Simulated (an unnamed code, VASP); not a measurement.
# One calculation of Y3W, two programs

POSCAR

```
Y3W
1.0
    4.5464841361      0.0000000000      0.0000000000
    0.0000000000      4.5464841361      0.0000000000
    0.0000000000      0.0000000000      4.5464841361
Y W
3 1
Direct
    0.0000000000      0.5000000000      0.5000000000
    0.5000000000      0.0000000000      0.5000000000
    0.5000000000      0.5000000000      0.0000000000
    0.0000000000      0.0000000000      0.0000000000
```

File INCAR.step1:

```
ALGO = Normal
EDIFF = 1E-5
EDIFFG = -0.005
ENCUT = 550
GGA = PE
GGA_COMPAT = F
IBRION = 2
ISIF = 3
ISMEAR = 0
LASPH = T
LCHARG = F
LREAL = F
LWAVE = T
NELM = 120
NELMIN = 4
NSW = 100
PREC = Accurate
SIGMA = 0.1
```

INCAR.step2

```
ALGO = Normal
EDIFF = 1E-7
EDIFFG = -0.04
ENCUT = 550
GGA_COMPAT = F
IBRION = 2
ISIF = 3
ISMEAR = 0
ISTART = 1
LASPH = T
LCHARG = F
LMIXTAU = T
LREAL = F
LWAVE = F
METAGGA = R2SCAN
NELM = 120
NELMIN = 4
NSW = 90
PREC = Accurate
SIGMA = 0.1
```

Contents of KPOINTS:

```
k-points
0
Gamma
  4 4 4
```

Input for the unnamed code:

```yaml
crystal:
  lattice:
    - [4.5464841361, 0.0, 0.0]
    - [0.0, 4.5464841361, 0.0]
    - [0.0, 0.0, 4.5464841361]
  atoms:
    - { symbol: "Y", position: [0.0, 0.5, 0.5] }
    - { symbol: "Y", position: [0.5, 0.0, 0.5] }
    - { symbol: "Y", position: [0.5, 0.5, 0.0] }
    - { symbol: W, position: [0.0, 0.0, 0.0] }
basis:
  ecutwfc: 500
kpoints:
  mp_grid: { grid: [4, 4, 4] }
hamiltonian:
  xc: r2scan
scf:
  occupations: { method: gaussian, width: 0.1 }
  lower_state_search: "off"
output:
  forces: true
  stress: true
  eigenvalues: true
relax:
  adjacent_minimum: "off"
  f_tol: 0.04
  max_steps: 70
  cell: { stress_tol: 0.4 }
```

Alike in both runs: task relaxation of cell and atoms; functional r2SCAN; k mesh 4 × 4 × 4; occupations gaussian, width 0.1 eV; no spin polarisation.

|  | VASP | unnamed code |
| --- | --- | --- |
| version | VASP 6.6.1 | unnamed code |
| potentials or method | VASP PAW PBE potentials, release 64 (Y_sv, W_sv) | scalar-relativistic, plane waves, PAW |
| plane-wave cutoff (eV) | 550 | 500 |
| valence electrons in the cell | 47 | 47 |

VASP gave:

| Quantity | Value |
| --- | --- |
| gap on the k mesh at the Fermi level, each at its own relaxed structure (eV) | none |
| relaxed volume (Å³/atom) | 25.91 |
| relaxed length of the cell vector where the two differ most in proportion (Å) | 4.697 |

Which values does the unnamed code return?

gap on the k mesh at the Fermi level, each at its own relaxed structure (eV): none; relaxed volume (Å³/atom): 25.89; relaxed length of the cell vector where the two differ most in proportion (Å): 4.696.

VASP's potentials were made for PBE, not for r2SCAN. A gap of «none» marks a metal or a gap that the smearing closes.

Spin-orbit coupling is off throughout.

Time and hardware:

- unnamed code: 35 s of wall time on 1 thread of an Intel Xeon Platinum 8259CL (Skylake/Cascade Lake), started by `dft run input.yaml --threads 1 --pin off --max-ram 2560MiB --backend cpu --events-out ev --progress --plain --runs-dir out`.

Each run was timed once on a shared host, so it is rough. The unnamed code's time covers its whole relaxation, of 5 steps. The unnamed code was a development build. These times show the scale of the cost.
